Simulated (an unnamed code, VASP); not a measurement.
One calculation of NiO2, two programs

INCAR

```
SYSTEM = NiO2
ALGO = Normal
DIPOL = 0.5 0.5 0.366
EDIFF = 1E-6
ENCUT = 520
GGA = PE
GGA_COMPAT = .FALSE.
IDIPOL = 3
ISIF = 2
ISMEAR = 0
IVDW = 12
LASPH = .TRUE.
LCHARG = .FALSE.
LDIPOL = .TRUE.
LREAL = .FALSE.
LWAVE = .FALSE.
NBANDS = 31
NELM = 120
NELMDL = -8
PREC = Accurate
SIGMA = 0.05
```

File KPOINTS:

```
k-points
0
G
  12 12 1
  0 0 0
```

The input POSCAR:

```
NiO2
1.0
    2.8111734675      0.0000000000      0.0000000000
   -1.4055867338      2.4345350371      0.0000000000
    0.0000000000      0.0000000000     21.2823647969
O Ni
4 2
Direct
    0.9966341143      0.9932682285      0.2114426683
    0.6632971815      0.3265943631      0.3003041466
    0.8299638482      0.9932610297      0.4318684736
    1.1633007809      1.6599348952      0.5207299519
    0.3299656479      0.6599312958      0.2558734075
    1.4966323146      1.3265979625      0.4762992127
```

Input for the unnamed code:

```yaml
crystal:
  lattice:
    - [2.8111734675, 0.0, 0.0]
    - [-1.4055867338, 2.4345350371, 0.0]
    - [0.0, 0.0, 21.2823647969]
  atoms:
    - { symbol: O, position: [0.9966341143, 0.9932682285, 0.2114426683] }
    - { symbol: Ni, position: [0.3299656479, 0.6599312958, 0.2558734075] }
    - { symbol: O, position: [0.6632971815, 0.3265943631, 0.3003041466] }
    - { symbol: O, position: [0.8299638482, 0.9932610297, 0.4318684736] }
    - { symbol: Ni, position: [1.4966323146, 1.3265979625, 0.4762992127] }
    - { symbol: O, position: [1.1633007809, 1.6599348952, 0.5207299519] }
basis:
  ecutwfc: 420
kpoints:
  mp_grid: { grid: [12, 12, 1] }
hamiltonian:
  xc: pbe
  dispersion: d3bj
scf:
  occupations: { method: gaussian, width: 0.05 }
output:
  forces: true
  eigenvalues: true
efield:
  axis: 3
  dipole_correction: true
  ramp_width: 0.04
```

Alike in both runs: task single point; functional PBE; dispersion D3(BJ); k mesh 12 × 12 × 1; occupations gaussian, width 0.05 eV; no spin polarisation.

```csv
,VASP,unnamed code
version,VASP 6.6.1,unnamed code
potentials or method,"VASP PAW PBE potentials, release 64 (O, Ni), cutoff 520 eV","scalar-relativistic, plane waves, PAW"
valence electrons in the cell,44,60
```

|  | VASP | unnamed code | unnamed code less VASP |
| --- | --- | --- | --- |
| gap on the k mesh at the Fermi level (eV) | 1.10 | 1.13 | +0.026 |
| least direct gap on the mesh (eV) | 1.33 | 1.36 | +0.025 |
| rms of the force components (eV/Å) | 0.034 | 0.018 | -0.0163 |

VASP's potentials hold 44 valence electrons a cell and the unnamed code's 60, so a difference there can come from the potentials and not from the codes.

How long it took:

- unnamed code: 56 s of wall time on 1 thread of an Intel Xeon Platinum 8259CL (Skylake/Cascade Lake), started by `dft run input.yaml --threads 1 --pin off --max-ram 3072MiB --backend cpu --events-out ev --progress --plain --runs-dir out`.

Each time is that of a single run on a shared host, so it is rough. A time includes anything else that the run computed. The unnamed code was a development build.
